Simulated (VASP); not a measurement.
# Sb5Se (P6/mmm) in VASP: further runs

Sb5Se is run at these levels: PBE; tasks: single point.

Program: VASP 6.6.1. These are calculated values, not measurements. Logs are shortened: lines on timing, memory, paths and dates and some standing lists are left out, and cuts for length are marked.

## Step 1: The cell of the first run

Symmetry: P6/mmm, No. 191, hexagonal system. Conventional cell: a = 6.425 Å, b = 6.425 Å, c = 5.366 Å, α = 90.00°, β = 90.00°, γ = 120.00°. Sb (site symmetry -6m2) has 9 Sb at 3.26 to 3.71 Å and 3 Se at 3.71 Å within 4.3 Å. Within 4.2 Å of Sb (site symmetry mmm) lie 8 Sb at 3.21 to 3.26 Å and 4 Se at 4.19 Å. Se (site symmetry 6/mmm) has 18 Sb at 3.71 to 4.19 Å within 4.9 Å.

The cell was generated, and may not be a known phase.

## Step 2: Single point, PBE

INCAR reads:

```
SYSTEM = Sb5Se
  PREC = Accurate
  ENCUT = 520
  EDIFF = 1E-6
  ISMEAR = 0
  SIGMA = 0.1
  LREAL = .False.
  LASPH = .True.
  NELM = 80
  ALGO = Normal
  ISIF = 2
  LWAVE = .False.
  LCHARG = .False.
  GGA = PE
  NBANDS = 24
```

KPOINTS reads:

```
Automatic mesh
0
Gamma
  3 3 4
  0 0 0
```

POSCAR reads:

```
Sb5Se
1.0
    6.4248273100      0.0000000000      0.0000000000
   -3.2124136600      5.5640636700      0.0000000000
    0.0000000000      0.0000000000      5.3663101100
Sb Se
5 1
Direct
    0.3333333300      0.6666666700      0.0000000000
    0.6666666700      0.3333333300      0.0000000000
    0.5000000000      0.0000000000      0.5000000000
    0.5000000000      0.5000000000      0.5000000000
    0.0000000000      0.5000000000      0.5000000000
    0.0000000000      0.0000000000      0.0000000000
```

Potentials or basis: VASP PAW PBE potentials, release 64 (Sb, Se).

The run is started by

```console
> cat potpaw_PBE.64/Sb/POTCAR potpaw_PBE.64/Se/POTCAR > POTCAR
> mpirun -np 1 vasp_std > vasp.out
```

OUTCAR:

```text
SYSTEM = Sb5Se
   PREC = Accurate
   ENCUT = 520
   EDIFF = 1E-6
   ISMEAR = 0
   LREAL = .False.
   LASPH = .True.
   NELM = 80
   ISIF = 2
   GGA = PE

 ion  position               nearest neighbor table
   1  0.333  0.667  0.000-   5 3.26   5 3.26   3 3.26   3 3.26   4 3.26   4 3.26   2 3.71   2 3.71
                             2 3.71
   2  0.667  0.333  0.000-   5 3.26   5 3.26   3 3.26   3 3.26   4 3.26   4 3.26   1 3.71   1 3.71
                             1 3.71
   3  0.500  0.000  0.500-   5 3.21   5 3.21   4 3.21   4 3.21   1 3.26   2 3.26   1 3.26   2 3.26

   4  0.500  0.500  0.500-   5 3.21   5 3.21   3 3.21   3 3.21   1 3.26   2 3.26   1 3.26   2 3.26

   5  0.000  0.500  0.500-   4 3.21   4 3.21   3 3.21   3 3.21   1 3.26   2 3.26   1 3.26   2 3.26

   6  0.000  0.000  0.000-

  LATTYP: Found a hexagonal cell.
 ALAT       =     6.4248273100
 C/A-ratio  =     0.8352458130

  Lattice vectors:

 A1 = (   6.4248273100,   0.0000000000,   0.0000000000)
 A2 = (  -3.2124136600,   5.5640636700,   0.0000000000)
 A3 = (   0.0000000000,   0.0000000000,   5.3663101100)

Analysis of symmetry for initial positions (statically):
=====================================================================
 Subroutine PRICEL returns:
 Original cell was already a primitive cell.

 Routine SETGRP: Setting up the symmetry group for a
 hexagonal supercell.

 Subroutine GETGRP returns: Found 24 space group operations
 (whereof 24 operations were pure point group operations)
 out of a pool of 24 trial point group operations.

The static configuration has the point symmetry D_6h.

Analysis of symmetry for dynamics (positions and initial velocities):
=====================================================================
 Subroutine PRICEL returns:
 Original cell was already a primitive cell.

 Routine SETGRP: Setting up the symmetry group for a
 hexagonal supercell.

 Subroutine GETGRP returns: Found 24 space group operations
 (whereof 24 operations were pure point group operations)
 out of a pool of 24 trial point group operations.

The dynamic configuration has the point symmetry D_6h.

 Subroutine INISYM returns: Found 24 space group operations
 (whereof 24 operations are pure point group operations),
 and found     1 'primitive' translations

----------------------------------------------------------------------------------------

                                     Primitive cell

  volume of cell :     191.8356

  direct lattice vectors                    reciprocal lattice vectors
     6.424827310  0.000000000  0.000000000     0.155646207  0.089862379  0.000000000
    -3.212413660  5.564063670  0.000000000     0.000000000  0.179724759  0.000000000
     0.000000000  0.000000000  5.366310110     0.000000000  0.000000000  0.186347785

  length of vectors
     6.424827310  6.424827316  5.366310110     0.179724759  0.179724759  0.186347785

  position of ions in fractional coordinates (direct lattice)
     0.333333330  0.666666670  0.000000000
     0.666666670  0.333333330  0.000000000
     0.500000000  0.000000000  0.500000000
     0.500000000  0.500000000  0.500000000
     0.000000000  0.500000000  0.500000000
     0.000000000  0.000000000  0.000000000

  ion indices of the primitive-cell ions
   primitive index   ion index
                 1           1
                 2           2
                 3           3
                 4           4
                 5           5
                 6           6

----------------------------------------------------------------------------------------

 KPOINTS: Automatic mesh

Automatic generation of k-mesh.
 Grid dimensions read from file:
 generate k-points for:    3    3    4

 Generating k-lattice:

  Cartesian coordinates                     Fractional coordinates (reciprocal lattice)
     0.051882069  0.029954126  0.000000000     0.333333333 -0.000000000  0.000000000
     0.000000000  0.059908253  0.000000000     0.000000000  0.333333333  0.000000000
     0.000000000  0.000000000  0.046586946     0.000000000  0.000000000  0.250000000

  Length of vectors
     0.059908253  0.059908253  0.046586946

  Shift w.r.t. Gamma in fractional coordinates (k-lattice)
     0.000000000  0.000000000  0.000000000

 Subroutine IBZKPT returns following result:
 ===========================================

 Found      9 irreducible k-points:

 Following reciprocal coordinates:
            Coordinates               Weight
  0.000000  0.000000  0.000000      1.000000
  0.333333  0.000000  0.000000      6.000000
  0.333333  0.333333  0.000000      2.000000
  0.000000  0.000000  0.250000      2.000000
  0.333333  0.000000  0.250000     12.000000
  0.333333  0.333333  0.250000      4.000000
  0.000000  0.000000  0.500000      1.000000
  0.333333  0.000000  0.500000      6.000000
  0.333333  0.333333  0.500000      2.000000
   k-points           NKPTS =      9   k-points in BZ     NKDIM =      9   number of bands    NBANDS=     24
   number of dos      NEDOS =    301   number of ions     NIONS =      6
   total plane-waves  NPLWV =  92160
   dimension x,y,z NGX =    48 NGY =   48 NGZ =   40
   dimension x,y,z NGXF=    96 NGYF=   96 NGZF=   80
   ions per type =               5   1
   NGX,Y,Z   is equivalent  to a cutoff of  12.42, 12.42, 12.39 a.u.
   NGXF,Y,Z  is equivalent  to a cutoff of  24.84, 24.84, 24.78 a.u.
 SYSTEM =  Sb5Se
   PREC   = accura    normal or accurate (medium, high low for compatibility)
   ISTART =      0    job   : 0-new  1-cont  2-samecut
   ICHARG =      2    charge: 1-file 2-atom 10-const
   ISPIN  =      1    spin polarized calculation?
   LNONCOLLINEAR =      F non collinear calculations
   LSORBIT =      F    spin-orbit coupling
   LASPH  =      T    aspherical Exc in radial PAW
   ENCUT  =  520.0 eV  38.22 Ry    6.18 a.u.  11.95 11.95  9.98*2*pi/ulx,y,z
   NELM   =     80;   NELMIN=  2; NELMDL= -5     # of ELM steps
   EDIFF  = 0.1E-05   stopping-criterion for ELM
   LREAL  =      F    real-space projection
   EDIFFG = 0.1E-04   stopping-criterion for IOM
   NSW    =      0    number of steps for IOM
   IBRION =     -1    ionic relax: 0-MD 1-quasi-New 2-CG
   NFREE  =      0    steps in history (QN), initial steepest desc. (CG)
   ISIF   =      2    stress and relaxation
   ISYM   =      2    0-nonsym 1-usesym 2-fastsym
   POTIM  = 0.5000    time-step for ionic-motion
   TEBEG  =    0.0;   TEEND  =   0.0 temperature during run
   PSTRESS=    0.0 pullay stress
   NELECT =      31.0000    total number of electrons
   NUPDOWN=      -1.0000    fix difference up-down
   EMIN   =  10.00;   EMAX   =-10.00  energy-range for DOS
   EFERMI =   0.00;   METHOD = LEGACY
   ISMEAR =     0;   SIGMA  =   0.10  broadening in eV -4-tet -1-fermi 0-gaus
   EFERMI_NEDOS =   21; number of points for ismear=-14 and -15
   IALGO  =     38    algorithm
   IMIX   =      4    mixing-type and parameters
     AMIX     =   0.40;   BMIX     =  1.00
     AMIX_MAG =   1.60;   BMIX_MAG =  1.00
  volume/ion in A,a.u.               =      31.97       215.76
  Fermi-wavevector in a.u.,A,eV,Ry     =   0.891700  1.685069 10.818395  0.795130
  Thomas-Fermi vector in A             =   2.013554
   LORBIT       =      0    0 simple, 1 ext, 2 COOP (PROOUT), +10 PAW based schemes
   GGA     = PE    functional components
   LHFCALC =     F    Hartree Fock is set to
   AEXX    =    0.0000 exact exchange contribution
   IVDW    =     0    specifies the selected vdW correction
   LEPSILON=     F    determine dielectric tensor
   LRPA    =     F    only Hartree local field effects (RPA)
 non-spin polarized calculation
 Gauss-broadening in eV      SIGMA  =   0.10
  energy-cutoff  :      520.00
  volume of cell :      191.84
 maximum number of plane-waves:      5190
 NGX is ok and might be reduce to    48

 number of electron      30.9999998 magnetization

 Free energy of the ion-electron system (eV)
  ---------------------------------------------------
  ext. energy  EPLUGINS =         0.00000000
  ---------------------------------------------------
  free energy    TOTEN  =       -21.63365801 eV

  energy without entropy =      -21.61994841  energy(sigma->0) =      -21.62680321

 E-fermi :   5.4125     XC(G=0):  -9.1949

 val. band max:        5.3712698531   @ k =   0.3333   0.3333   0.5000
 cond. band min:       5.4150862341   @ k =   0.3333   0.3333   0.0000
 fundamental gap:      0.0438163810
 Fermi energy:         5.4124519210

 k-point     1 :       0.0000    0.0000    0.0000
  band No.  band energies     occupation
      1      -6.9251      2.00000
      2      -5.5868      2.00000
      3      -3.5235      2.00000
      4      -2.8259      2.00000
      5      -2.8259      2.00000
      6      -2.4214      2.00000
[... 16 lines left out ...]
     23      10.0705      0.00000
     24      10.0705      0.00000

 k-point     2 :       0.3333    0.0000    0.0000
  band No.  band energies     occupation
      1      -6.5081      2.00000
      2      -5.7126      2.00000
      3      -4.8541      2.00000
      4      -2.9539      2.00000
      5      -2.2723      2.00000
      6      -2.0385      2.00000
[... 16 lines left out ...]
     23       9.6091      0.00000
     24       9.7466      0.00000

 k-point     3 :       0.3333    0.3333    0.0000
  band No.  band energies     occupation
      1      -5.8913      2.00000
      2      -5.7519      2.00000
      3      -5.7519      2.00000
      4      -2.9962      2.00000
      5      -2.0292      2.00000
      6      -2.0292      2.00000
[... 16 lines left out ...]
     23       8.1675      0.00000
     24       9.0931      0.00000

 k-point     4 :       0.0000    0.0000    0.2500
  band No.  band energies     occupation
      1      -6.6516      2.00000
      2      -5.6284      2.00000
      3      -3.5870      2.00000
      4      -3.2892      2.00000
      5      -2.7057      2.00000
      6      -2.7057      2.00000
[... 16 lines left out ...]
     23       9.6891      0.00000
     24       9.7076      0.00000

 k-point     5 :       0.3333    0.0000    0.2500
  band No.  band energies     occupation
      1      -6.2572      2.00000
      2      -5.6675      2.00000
      3      -4.5766      2.00000
      4      -3.3960      2.00000
      5      -2.8270      2.00000
      6      -2.5782      2.00000
[... 16 lines left out ...]
     23       9.3672      0.00000
     24       9.4165      0.00000

 k-point     6 :       0.3333    0.3333    0.2500
  band No.  band energies     occupation
      1      -5.8707      2.00000
      2      -5.4547      2.00000
      3      -5.4547      2.00000
      4      -2.9990      2.00000
      5      -2.9990      2.00000
      6      -2.9162      2.00000
[... 16 lines left out ...]
     23       9.1410      0.00000
     24       9.1410      0.00000

 k-point     7 :       0.0000    0.0000    0.5000
  band No.  band energies     occupation
      1      -6.0619      2.00000
      2      -5.9116      2.00000
      3      -4.4408      2.00000
      4      -2.9577      2.00000
      5      -2.5686      2.00000
      6      -2.5686      2.00000
[... 16 lines left out ...]
     23       9.3996      0.00000
     24       9.3996      0.00000

 k-point     8 :       0.3333    0.0000    0.5000
  band No.  band energies     occupation
      1      -5.9215      2.00000
      2      -5.5109      2.00000
      3      -4.4011      2.00000
      4      -3.9439      2.00000
      5      -3.4813      2.00000
      6      -2.6806      2.00000
[... 16 lines left out ...]
     23       9.0083      0.00000
     24       9.2995      0.00000

 k-point     9 :       0.3333    0.3333    0.5000
  band No.  band energies     occupation
      1      -5.8498      2.00000
      2      -4.8508      2.00000
      3      -4.8508      2.00000
      4      -4.0700      2.00000
      5      -4.0700      2.00000
      6      -2.8272      2.00000
[... 16 lines left out ...]
     23       7.3796      0.00000
     24       8.3946      0.00000

------------------------ aborting loop because EDIFF is reached ----------------------------------------

  FORCE on cell =-STRESS in cart. coord.  units (eV):
  Direction    XX          YY          ZZ          XY          YZ          ZX
  --------------------------------------------------------------------------------------
  -------------------------------------------------------------------------------------
  Total       -6.7620636     -6.7620636      0.6735324      0.0000000      0.0000000      0.0000000
  in kB      -56.4755561    -56.4755562      5.6252230      0.0000001      0.0000000      0.0000000
  external PRESSURE =     -35.7752965 kB  Pullay stress =       0.0000000 kB

 VOLUME and BASIS-vectors are now :
 -----------------------------------------------------------------------------
  energy-cutoff  :      520.00
  volume of cell :      191.84
      direct lattice vectors                 reciprocal lattice vectors
     6.424827310  0.000000000  0.000000000     0.155646207  0.089862379  0.000000000
    -3.212413660  5.564063670  0.000000000     0.000000000  0.179724759  0.000000000
     0.000000000  0.000000000  5.366310110     0.000000000  0.000000000  0.186347785

 POSITION                                       TOTAL-FORCE (eV/Angst)
 -----------------------------------------------------------------------------------
     -0.00000      3.70938      0.00000         0.000000     -0.000000      0.000000
      3.21241      1.85469      0.00000        -0.000000      0.000000      0.000000
      3.21241      0.00000      2.68316        -0.000000      0.000000      0.000000
      1.60621      2.78203      2.68316        -0.000000      0.000000      0.000000
     -1.60621      2.78203      2.68316        -0.000000      0.000000      0.000000
      0.00000      0.00000      0.00000        -0.000000      0.000000      0.000000
 -----------------------------------------------------------------------------------
    total drift:                               -0.000000     -0.000000     -0.000000

  FREE ENERGIE OF THE ION-ELECTRON SYSTEM (eV)
  ---------------------------------------------------
  free  energy   TOTEN  =       -21.6336580080 eV

  energy  without entropy=      -21.6199484061  energy(sigma->0) =      -21.62680321
```

Run time: 79 s. Hardware: 1 thread of Oxide Virtual Turin-like, shared host; peak memory 0.26 GiB.

What came out:

| Property | Result |
| --- | --- |
| Free energy | -21.6337 eV |
| Pressure | -3.6 GPa |
| Band gap on the k mesh | zero (an odd number of electrons rules out a gap without spin polarisation) |

Caveat: the k points lie up to 0.38 Å⁻¹ apart, too coarse for converged energies and pressures of a metal; spin-orbit coupling is left out, which moves the levels of the heavy elements; an odd number of electrons without spin polarisation forces a metal; a magnetic or distorted state may lie lower.

(Part 1 of 2 ends here.)

The gap in the log of VASP goes by the Fermi energy; the results here count the filled bands.